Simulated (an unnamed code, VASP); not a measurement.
Two plane-wave programs on AlN

```xyz
18
Lattice="3.1237 0.0000 0.0000 -1.5619 2.7052 0.0000 0.0000 0.0000 22.7014" Properties=species:S:1:pos:R:3 pbc="T T T"
Al    0.0000    0.0000   -0.0079
Al    0.0000    1.8035    2.5073
Al    0.0000    0.0000    5.0227
Al    1.5619    0.9017    7.5601
Al    0.0000    0.0000   10.0743
Al    1.5619    0.9017   12.5896
Al    0.0000    1.8035   15.1275
Al    0.0000    0.0000   17.6640
Al    0.0000    1.8035   20.1783
N     0.0000    0.0000    1.9000
N     0.0000    1.8035    4.4154
N     0.0000    0.0000    6.9422
N     1.5619    0.9017    9.4675
N     0.0000    0.0000   11.9824
N     1.5619    0.9017   14.5093
N     0.0000    1.8035   17.0466
N     0.0000    0.0000   19.5715
N     0.0000    1.8035   22.0863
```

Alike in both runs: functional PBE; k mesh 12 × 12 × 2; occupations gaussian, width 0.02 eV; no spin polarisation.

The unnamed code relaxed the structure, and its values are those at the end. VASP's run is a single point on that final structure, the one shown.

|  | VASP | unnamed code |
| --- | --- | --- |
| version | VASP 6.6.1 | unnamed code |
| potentials or method | VASP PAW PBE potentials, release 64 (Al, N) | scalar-relativistic, plane waves, PAW |
| plane-wave cutoff (eV) | 520 | 420 |
| valence electrons in the cell | 72 | 72 |

The unnamed code gave:

```
gap on the k mesh at the Fermi level (eV) : 3.88
least direct gap on the mesh (eV)         : 3.99
pressure (GPa)                            : 0.0
```

Task: What did VASP give for the same quantities?

Result: gap on the k mesh at the Fermi level (eV): 3.87; least direct gap on the mesh (eV): 4.00; pressure (GPa): -0.3.

Cost of the runs:

- unnamed code: 11 min of wall time on 1 thread of an Intel Xeon at 2.5 GHz (Skylake/Cascade Lake), started by `dft run input.yaml --threads 1 --pin off --max-ram 2560MiB --backend cpu --events-out ev --progress --plain --runs-dir out`.

Each time is that of a single run on a host shared with other jobs, which can slow it. The unnamed code's time covers its whole relaxation, of 8 steps. The unnamed code was a development build. These times show the scale of the cost.
